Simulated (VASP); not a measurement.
# CdTeH2 in VASP: a series of runs

The runs below take CdTeH2 through single point, with PBE+D3(BJ).

All numbers are computed with VASP 6.6.1; they aren't measurements. Logs are shortened: lines on timing, memory, paths and dates and some standing lists are left out, and cuts for length are marked.

## Step 1: The cell of the first run

The cell holds a slab with vacuum, 4 atoms: a = 4.680 Å, b = 4.680 Å, c = 18.530 Å, α = 90.00°, β = 90.00°, γ = 120.00°.

## Step 2: Single point, PBE+D3(BJ)

Input file INCAR:

```
  PREC = Accurate
  ENCUT = 400
  EDIFF = 1E-6
  ISMEAR = 0
  SIGMA = 0.05
  LREAL = F
  LASPH = T
  NELM = 120
  ALGO = Normal
  ISIF = 2
  LWAVE = F
  LCHARG = F
  LDIPOL = T
  IDIPOL = 3
  DIPOL = 0.5 0.5 0.275
  GGA = PE
  IVDW = 12
  NBANDS = 18
  GGA_COMPAT = F
  NELMDL = -8
```

Input file KPOINTS:

```
regular mesh
0
Gamma
  6 6 1
```

Input file POSCAR:

```
CdTeH2
1.0
    4.6795477151      0.0000000000      0.0000000000
   -2.3397738575      4.0526071995      0.0000000000
    0.0000000000      0.0000000000     18.5299487853
Cd Te H
1 1 2
Direct
    0.3333333333      0.6666666667      0.2444663414
    0.6666666667      0.3333333333      0.2158667596
   -0.0728543344      0.0728543344      0.3205593741
    0.0728543344     -0.0728543344      0.3205593741
```

Potentials or basis: VASP PAW PBE potentials, release 64 (Cd, Te, H).

Run with:

```console
$ cat potpaw_PBE.64/Cd/POTCAR potpaw_PBE.64/Te/POTCAR potpaw_PBE.64/H/POTCAR > POTCAR
$ mpirun -np 1 vasp_std > vasp.out
```

OUTCAR:

```text
PREC = Accurate
   ENCUT = 400
   EDIFF = 1E-6
   ISMEAR = 0
   LREAL = F
   LASPH = T
   NELM = 120
   ISIF = 2
   GGA = PE
   IVDW = 12
   NELMDL = -8
 IVDW          = 12

 ion  position               nearest neighbor table
   1  0.333  0.667  0.244-   2 2.75   2 2.75   2 2.75
   2  0.667  0.333  0.216-   1 2.75   1 2.75   1 2.75
   3  0.927  0.073  0.321-
   4  0.073  0.927  0.321-

  LATTYP: Found a hexagonal cell.
 ALAT       =     4.6795477151
 C/A-ratio  =     3.9597734468

  Lattice vectors:

 A1 = (   4.6795477151,   0.0000000000,   0.0000000000)
 A2 = (  -2.3397738575,   4.0526071995,   0.0000000000)
 A3 = (   0.0000000000,   0.0000000000,  18.5299487853)

Analysis of symmetry for initial positions (statically):
=====================================================================
 Subroutine PRICEL returns:
 Original cell was already a primitive cell.

 Routine SETGRP: Setting up the symmetry group for a
 hexagonal supercell.

 Subroutine GETGRP returns: Found  2 space group operations
 (whereof  2 operations were pure point group operations)
 out of a pool of 24 trial point group operations.

The static configuration has the point symmetry C_1h.

Analysis of symmetry for dynamics (positions and initial velocities):
=====================================================================
 Subroutine PRICEL returns:
 Original cell was already a primitive cell.

 Routine SETGRP: Setting up the symmetry group for a
 hexagonal supercell.

 Subroutine GETGRP returns: Found  2 space group operations
 (whereof  2 operations were pure point group operations)
 out of a pool of 24 trial point group operations.

The dynamic configuration has the point symmetry C_1h.

 Subroutine INISYM returns: Found  2 space group operations
 (whereof  2 operations are pure point group operations),
 and found     1 'primitive' translations

----------------------------------------------------------------------------------------

                                     Primitive cell

  volume of cell :     351.4088

  direct lattice vectors                    reciprocal lattice vectors
     4.679547715  0.000000000  0.000000000     0.213695866  0.123377366  0.000000000
    -2.339773857  4.052607199  0.000000000     0.000000000  0.246754731  0.000000000
     0.000000000  0.000000000 18.529948785     0.000000000  0.000000000  0.053966690
[... 82 lines left out ...]
   ISIF   =      2    stress and relaxation
   ISYM   =      2    0-nonsym 1-usesym 2-fastsym
   POTIM  = 0.5000    time-step for ionic-motion
   TEBEG  =    0.0;   TEEND  =   0.0 temperature during run
   PSTRESS=    0.0 pullay stress
   NELECT =      20.0000    total number of electrons
   NUPDOWN=      -1.0000    fix difference up-down
   EMIN   =  10.00;   EMAX   =-10.00  energy-range for DOS
   EFERMI =   0.00;   METHOD = LEGACY
   ISMEAR =     0;   SIGMA  =   0.05  broadening in eV -4-tet -1-fermi 0-gaus
   EFERMI_NEDOS =   21; number of points for ismear=-14 and -15
   IALGO  =     38    algorithm
   IMIX   =      4    mixing-type and parameters
     AMIX     =   0.40;   BMIX     =  1.00
     AMIX_MAG =   1.60;   BMIX_MAG =  1.00
  volume/ion in A,a.u.               =      87.85       592.86
  Fermi-wavevector in a.u.,A,eV,Ry     =   0.629720  1.189998  5.395348  0.396547
  Thomas-Fermi vector in A             =   1.692106
   LORBIT       =      0    0 simple, 1 ext, 2 COOP (PROOUT), +10 PAW based schemes
   GGA     = PE    functional components
   LHFCALC =     F    Hartree Fock is set to
   AEXX    =    0.0000 exact exchange contribution
   IVDW    =    12    specifies the selected vdW correction
   LEPSILON=     F    determine dielectric tensor
   LRPA    =     F    only Hartree local field effects (RPA)
 non-spin polarized calculation
 Gauss-broadening in eV      SIGMA  =   0.05
  energy-cutoff  :      400.00
  volume of cell :      351.41
 maximum number of plane-waves:      6399
 NGX is ok and might be reduce to    32
   NGX = 15   NGY = 15   NGZ = 61

 dipolmoment           0.000000      0.000000      0.000005 electrons x Angstroem

 number of electron      20.0000008 magnetization

 dipolmoment           0.000000      0.000000     -0.036172 electrons x Angstroem

 Free energy of the ion-electron system (eV)
  ---------------------------------------------------
  ext. energy  EPLUGINS =         0.00000000
  ---------------------------------------------------
  free energy    TOTEN  =        -9.50055002 eV

  energy without entropy =       -9.50055002  energy(sigma->0) =       -9.50055002

 E-fermi :  -3.7835     XC(G=0):  -2.5374

 val. band max:       -4.0512968308   @ k =   0.0000   0.0000   0.0000
 cond. band min:      -2.4363613815   @ k =   0.0000   0.0000   0.0000
 fundamental gap:      1.6149354493
 Fermi energy:        -3.7834527682

 k-point     1 :       0.0000    0.0000    0.0000
  band No.  band energies     occupation
      1     -14.4717      2.00000
      2     -12.0844      2.00000
      3     -12.0621      2.00000
      4     -11.7999      2.00000
      5     -11.7982      2.00000
      6     -11.6276      2.00000
[... 250 lines left out ...]
      5     -11.8105      2.00000
      6     -11.2836      2.00000
[... 10 lines left out ...]
     17       3.5590      0.00000
     18       4.1668      0.00000

------------------------ aborting loop because EDIFF is reached ----------------------------------------

 vacuum level on the upper side and lower side of the slab       (xc-potential included)        -0.318         0.015

 Edisp (eV)   -0.48824

 E8    (eV) :    -0.2071

  FORCE on cell =-STRESS in cart. coord.  units (eV):
  Direction    XX          YY          ZZ          XY          YZ          ZX
  --------------------------------------------------------------------------------------
  -------------------------------------------------------------------------------------
  Total      -3.39418    -0.73242     0.11846     2.30515     0.15295    -0.26492
  in kB     -15.47507    -3.33933     0.54011    10.50987     0.69736    -1.20787
  external pressure =       -6.09 kB  Pullay stress =        0.00 kB

 VOLUME and BASIS-vectors are now :
 -----------------------------------------------------------------------------
  energy-cutoff  :      400.00
  volume of cell :      351.41
      direct lattice vectors                 reciprocal lattice vectors
     4.679547715  0.000000000  0.000000000     0.213695866  0.123377366  0.000000000
    -2.339773857  4.052607199  0.000000000     0.000000000  0.246754731  0.000000000
     0.000000000  0.000000000 18.529948785     0.000000000  0.000000000  0.053966690

 POSITION                                       TOTAL-FORCE (eV/Angst)
 -----------------------------------------------------------------------------------
     -0.00000      2.70174      4.52995         0.003974     -0.002295     -0.030477
      2.33977      1.35087      4.00000         0.133578     -0.077121     -0.153751
      4.16816      0.29525      5.93995         3.361828     -1.940952      0.061982
     -1.82839      3.75736      5.93995        -3.499381      2.020368      0.122246
 -----------------------------------------------------------------------------------
    total drift:                               -0.000011      0.000006     -0.000650

  FREE ENERGIE OF THE ION-ELECTRON SYSTEM (eV)
  ---------------------------------------------------
  free  energy   TOTEN  =        -9.9887937714 eV

  energy  without entropy=       -9.9887937714  energy(sigma->0) =       -9.98879377

 vacuum level on the upper side and lower side of the slab         1.283         1.623
```

stdout:

```text
POSCAR found type information on POSCAR CdTeH
 POSCAR found :  3 types and       4 ions
 scaLAPACK will be used
 LDA part: xc-table for (Slater+PW92), standard interpolation
 POSCAR, INCAR and KPOINTS ok, starting setup
 FFT: planning ... GRIDC
 FFT: planning ... GRID_SOFT
 FFT: planning ... GRID
 WAVECAR not read
 entering main loop
```

Run time: 92 s. Hardware: 1 thread of Intel Xeon 6975P-C (Granite Rapids), shared host; peak memory 0.38 GiB.

Results:

```yaml
Free_energy: -9.9888 eV
Largest_force: 4.043 eV/Å
Band_gap_on_the_k_mesh: 1.61 eV
Dispersion_energy_per_atom: -0.122 eV
```

Forces on the atoms (eV/Å):
```
Cd   0.004 -0.002 -0.030
Te   0.134 -0.077 -0.154
H    3.362 -1.941  0.062
H   -3.499  2.020  0.122
```

Caveat: spin-orbit coupling is left out, which moves the levels of the heavy elements.

## Step 3: Single point, PBE+D3(BJ)

Input file INCAR:

```
SYSTEM = CdTeH2
PREC     = Accurate       ! precision mode
ENCUT    = 400            ! plane-wave cutoff, eV
EDIFF    = 1E-6           ! SCF threshold, eV
ISMEAR   = 0              ! smearing method
SIGMA    = 0.05           ! smearing width, eV
LREAL    = .False.        ! projectors in reciprocal space
LASPH    = .True.         ! aspherical terms in the spheres
NELM     = 120            ! most SCF steps
ALGO     = Normal         ! electronic algorithm
ISIF     = 2              ! what is computed and relaxed
LWAVE    = .False.        ! write WAVECAR
LCHARG   = .False.        ! write CHGCAR
LDIPOL   = .True.       
IDIPOL   = 3            
DIPOL    = 0.5 0.5 0.293
GGA      = PE             ! functional
IVDW     = 12             ! dispersion correction
NBANDS   = 18             ! bands
GGA_COMPAT= .False.      
NELMDL   = -8
```

Input file KPOINTS:

```
Automatic mesh
0
Gamma
  6 6 1
  0 0 0
```

Changes to POSCAR since step 2:

```diff
@@ -10,3 +10,3 @@
     0.6666666667      0.3333333333      0.2158667596
-   -0.0728543344      0.0728543344      0.3205593741
-    0.0728543344     -0.0728543344      0.3205593741
+   -0.0728543344      0.0728543344      0.3550980557
+    0.0728543344     -0.0728543344      0.3550980557
```

Potentials or basis: VASP PAW PBE potentials, release 64 (Cd, Te, H).

Run with:

```console
$ cat potpaw_PBE.64/Cd/POTCAR potpaw_PBE.64/Te/POTCAR potpaw_PBE.64/H/POTCAR > POTCAR
$ mpirun -np 1 vasp_std > vasp.out
```

OUTCAR:

```text
SYSTEM = CdTeH2
   PREC = Accurate
   ENCUT = 400
   EDIFF = 1E-6
   ISMEAR = 0
   LREAL = .False.
   LASPH = .True.
   NELM = 120
   ISIF = 2
   GGA = PE
   IVDW = 12
   NELMDL = -8
 IVDW          = 12

 ion  position               nearest neighbor table
   1  0.333  0.667  0.244-   2 2.75   2 2.75   2 2.75
   2  0.667  0.333  0.216-   1 2.75   1 2.75   1 2.75
   3  0.927  0.073  0.355-
   4  0.073  0.927  0.355-

  LATTYP: Found a hexagonal cell.
 ALAT       =     4.6795477151
 C/A-ratio  =     3.9597734468

  Lattice vectors:

 A1 = (   4.6795477151,   0.0000000000,   0.0000000000)
 A2 = (  -2.3397738575,   4.0526071995,   0.0000000000)
 A3 = (   0.0000000000,   0.0000000000,  18.5299487853)

Analysis of symmetry for initial positions (statically):
=====================================================================
 Subroutine PRICEL returns:
 Original cell was already a primitive cell.

 Routine SETGRP: Setting up the symmetry group for a
 hexagonal supercell.

 Subroutine GETGRP returns: Found  2 space group operations
 (whereof  2 operations were pure point group operations)
 out of a pool of 24 trial point group operations.

The static configuration has the point symmetry C_1h.

Analysis of symmetry for dynamics (positions and initial velocities):
=====================================================================
 Subroutine PRICEL returns:
 Original cell was already a primitive cell.

 Routine SETGRP: Setting up the symmetry group for a
 hexagonal supercell.

 Subroutine GETGRP returns: Found  2 space group operations
 (whereof  2 operations were pure point group operations)
 out of a pool of 24 trial point group operations.

The dynamic configuration has the point symmetry C_1h.

 Subroutine INISYM returns: Found  2 space group operations
 (whereof  2 operations are pure point group operations),
 and found     1 'primitive' translations

[... 114 lines left out ...]
   IVDW    =    12    specifies the selected vdW correction
   LEPSILON=     F    determine dielectric tensor
   LRPA    =     F    only Hartree local field effects (RPA)
 non-spin polarized calculation
 Gauss-broadening in eV      SIGMA  =   0.05
  energy-cutoff  :      400.00
  volume of cell :      351.41
 maximum number of plane-waves:      6399
 NGX is ok and might be reduce to    32
   NGX = 15   NGY = 15   NGZ = 61

 dipolmoment           0.000000      0.000000      0.000007 electrons x Angstroem

 number of electron      20.0000007 magnetization

 dipolmoment           0.000000      0.000000     -0.042028 electrons x Angstroem

 Free energy of the ion-electron system (eV)
  ---------------------------------------------------
  ext. energy  EPLUGINS =         0.00000000
  ---------------------------------------------------
  free energy    TOTEN  =        -9.58571096 eV

  energy without entropy =       -9.58571096  energy(sigma->0) =       -9.58571096

 E-fermi :  -3.7078     XC(G=0):  -2.6445

 val. band max:       -3.9694459150   @ k =   0.0000   0.0000   0.0000
 cond. band min:      -2.5837316269   @ k =   0.0000   0.0000   0.0000
 fundamental gap:      1.3857142881
 Fermi energy:        -3.7077705098

 k-point     1 :       0.0000    0.0000    0.0000
  band No.  band energies     occupation
      1     -14.3451      2.00000
      2     -11.9889      2.00000
      3     -11.9838      2.00000
      4     -11.7229      2.00000
      5     -11.7224      2.00000
      6     -11.5583      2.00000
[... 250 lines left out ...]
      5     -11.7355      2.00000
      6     -11.1913      2.00000
[... 10 lines left out ...]
     17       3.4382      0.00000
     18       4.0868      0.00000

------------------------ aborting loop because EDIFF is reached ----------------------------------------

 vacuum level on the upper side and lower side of the slab       (xc-potential included)        -0.350         0.049

 Edisp (eV)   -0.45103

 E8    (eV) :    -0.1926

  FORCE on cell =-STRESS in cart. coord.  units (eV):
  Direction    XX          YY          ZZ          XY          YZ          ZX
  --------------------------------------------------------------------------------------
  -------------------------------------------------------------------------------------
  Total      -4.08526    -1.42024    -0.21682     2.30797     0.10490    -0.18169
  in kB     -18.62590    -6.47531    -0.98853    10.52272     0.47826    -0.82837
  external pressure =       -8.70 kB  Pullay stress =        0.00 kB

 VOLUME and BASIS-vectors are now :
 -----------------------------------------------------------------------------
  energy-cutoff  :      400.00
  volume of cell :      351.41
      direct lattice vectors                 reciprocal lattice vectors
     4.679547715  0.000000000  0.000000000     0.213695866  0.123377366  0.000000000
    -2.339773857  4.052607199  0.000000000     0.000000000  0.246754731  0.000000000
     0.000000000  0.000000000 18.529948785     0.000000000  0.000000000  0.053966690

 POSITION                                       TOTAL-FORCE (eV/Angst)
 -----------------------------------------------------------------------------------
     -0.00000      2.70174      4.52995         0.003789     -0.002188      0.029064
      2.33977      1.35087      4.00000         0.067441     -0.038937     -0.025398
      4.16816      0.29525      6.57995         3.745934     -2.162716     -0.016656
     -1.82839      3.75736      6.57995        -3.817164      2.203840      0.012991
 -----------------------------------------------------------------------------------
    total drift:                               -0.000020      0.000011     -0.000841

  FREE ENERGIE OF THE ION-ELECTRON SYSTEM (eV)
  ---------------------------------------------------
  free  energy   TOTEN  =       -10.0367408534 eV

  energy  without entropy=      -10.0367408534  energy(sigma->0) =      -10.03674085

 vacuum level on the upper side and lower side of the slab         1.265         1.664
```

Wall time 94 s (1 thread of Intel Xeon 6975P-C (Granite Rapids), shared host); peak memory 0.38 GiB.

Results:

| Quantity | Value |
| --- | --- |
| Free energy | -10.0367 eV |
| Largest force | 4.408 eV/Å |
| Band gap on the k mesh | 1.39 eV |
| Dispersion energy per atom | -0.113 eV |

Forces on the atoms (eV/Å):
```
Cd   0.004 -0.002  0.029
Te   0.067 -0.039 -0.025
H    3.746 -2.163 -0.017
H   -3.817  2.204  0.013
```

Caveat: spin-orbit coupling is left out, which moves the levels of the heavy elements.

## Step 4: Single point, PBE+D3(BJ)

Input file INCAR:

```
SYSTEM = CdTeH2
PREC = Accurate ; ENCUT = 400
EDIFF = 1E-6 ; ISMEAR = 0
SIGMA = 0.05 ; LREAL = .FALSE.
LASPH = .TRUE. ; NELM = 120
ALGO = Normal ; ISIF = 2
LWAVE = .FALSE. ; LCHARG = .FALSE.
LDIPOL = .TRUE. ; IDIPOL = 3
DIPOL = 0.5 0.5 0.318 ; GGA = PE
IVDW = 12 ; NBANDS = 18
GGA_COMPAT = .FALSE. ; NELMDL = -8
```

Input file KPOINTS:

```
regular mesh
0
G
  6 6 1
  0 0 0
```

Changes to POSCAR since step 3:

```diff
@@ -10,3 +10,3 @@
     0.6666666667      0.3333333333      0.2158667596
-   -0.0728543344      0.0728543344      0.3550980557
-    0.0728543344     -0.0728543344      0.3550980557
+   -0.0728543344      0.0728543344      0.4063664111
+    0.0728543344     -0.0728543344      0.4063664111
```

Run with:

```console
$ cat potpaw_PBE.64/Cd/POTCAR potpaw_PBE.64/Te/POTCAR potpaw_PBE.64/H/POTCAR > POTCAR
$ mpirun -np 1 vasp_std > vasp.out
```

Run time: 90 s. Hardware: 1 thread of Intel Xeon 6975P-C (Granite Rapids), shared host; peak memory 0.38 GiB.

Results (log left out):

```
Free energy                : -9.9942 eV
Largest force              : 4.625 eV/Å
Band gap on the k mesh     : 1.30 eV
Dispersion energy per atom : -0.097 eV
```

Forces in eV/Å, atoms in the order of the input:
```
Cd   0.003 -0.002  0.042
Te   0.016 -0.009  0.016
H    3.985 -2.301 -0.033
H   -4.005  2.312 -0.025
```

Levels at points of the mesh, in eV from the valence-band top:
| k point | band 8 | band 9 | band 10 | band 11 | band 12 | band 13 |
| --- | --- | --- | --- | --- | --- | --- |
| (0.00, 0.00, 0.00) | -1.23 | 0.00 | 0.00 | 1.30 | 4.23 | 4.80 |
| (0.50, 0.00, 0.00) | -3.55 | -1.09 | -0.36 | 2.42 | 3.26 | 3.90 |
| (0.50, 0.50, 0.00) | -3.55 | -1.08 | -0.39 | 2.07 | 2.96 | 3.91 |

Caveat: spin-orbit coupling is left out, which moves the levels of the heavy elements.

## Step 5: Summary

| cell | gap on the mesh (eV) | largest force (eV/Å) |
| --- | --- | --- |
| as given, atomic positions A | 1.61 | 4.04 |
| as given, atomic positions B | 1.39 | 4.41 |
| as given, atomic positions C | 1.30 | 4.62 |

Alike in all rows: task single point; level PBE+D3(BJ); potentials or basis VASP PAW PBE potentials, release 64 (Cd, Te, H); no spin polarisation; k mesh 6 × 6 × 1; cutoff (eV) 400; smearing gaussian 0.05 eV.

Caveats: spin-orbit coupling is left out, which moves the levels of the heavy elements.

Absolute energies hang on the potentials; compare differences alone.
